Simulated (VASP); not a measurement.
Wanted: the native input for a VASP 6.6.1 run.

| Quantity | Value |
| --- | --- |
| Task | single point |
| Functional | r2SCAN |
| Dispersion | rVV10 |
| Potentials or basis | VASP PAW PBE potentials, release 64 (C, H) |
| Cutoff | 580 eV |
| k mesh | 1 × 1 × 1 |
| Occupations | gaussian, width 0.01 eV |
| Spin | no spin polarisation |
| Dipole correction | no |
| Further INCAR settings | ALGO = Normal; EDIFF = 1e-06; NBANDS = 13 |

C2H2, in a box:

```xyz
4
Lattice="12.0000 0.0000 0.0000 0.0000 12.5000 0.0000 0.0000 0.0000 13.0000" Properties=species:S:1:pos:R:3 pbc="T T T"
C     6.0000    6.2500    7.1032
C     6.0000    6.2500    5.8968
H     6.0000    6.2500    4.8264
H     6.0000    6.2500    8.1736
```

The input as run:

POSCAR

```
HC
1.0
   12.0000000000      0.0000000000      0.0000000000
    0.0000000000     12.5000000000      0.0000000000
    0.0000000000      0.0000000000     13.0000000000
C H
2 2
Direct
    0.5000000000      0.5000000000      0.5463979933
    0.5000000000      0.5000000000      0.4536020067
    0.5000000000      0.5000000000      0.3712640089
    0.5000000000      0.5000000000      0.6287359911
```

INCAR.step1

```
PREC = Accurate
ENCUT = 580
ISMEAR = 0
SIGMA = 0.01
LREAL = False
LASPH = True
NELM = 120
NBANDS = 13
GGA = PE
ALGO = Normal
EDIFF = 1E-5
LWAVE = True
LCHARG = False
GGA_COMPAT = False
NELMDL = -8
```

INCAR.step2

```
PREC = Accurate
ENCUT = 580
EDIFF = 1E-6
ISMEAR = 0
SIGMA = 0.01
LREAL = False
LASPH = True
NELM = 120
ALGO = Normal
ISIF = 2
LWAVE = False
LCHARG = True
METAGGA = R2SCAN
LMIXTAU = True
LUSE_VDW = True
IVDW_NL = 2
BPARAM = 11.95
CPARAM = 0.0093
LELF = True
LVHAR = True
NBANDS = 13
ISTART = 1
GGA_COMPAT = False
```

KPOINTS

```
Automatic mesh
0
Gamma
  1 1 1
```

Potentials or basis: VASP PAW PBE potentials, release 64 (C, H).

Command:

```console
$ cat potpaw_PBE.64/C/POTCAR potpaw_PBE.64/H/POTCAR > POTCAR
$ cp INCAR.step1 INCAR
$ mpirun -np 1 vasp_gam > vasp.out
$ cp INCAR.step2 INCAR
$ mpirun -np 1 vasp_gam > vasp.out
```

Results of the run:

```json
{
  "Largest force": "0.445 eV/Å",
  "Gap between the frontier levels": "7.34 eV"
}
```

Caveat: the PAW data sets were made with another functional, which shifts forces and pressure a little.

It took 28 min on 1 thread of Intel(R) Xeon(R) 6975P-C (Granite Rapids), with other jobs on the host, peak memory 5.4 GiB.
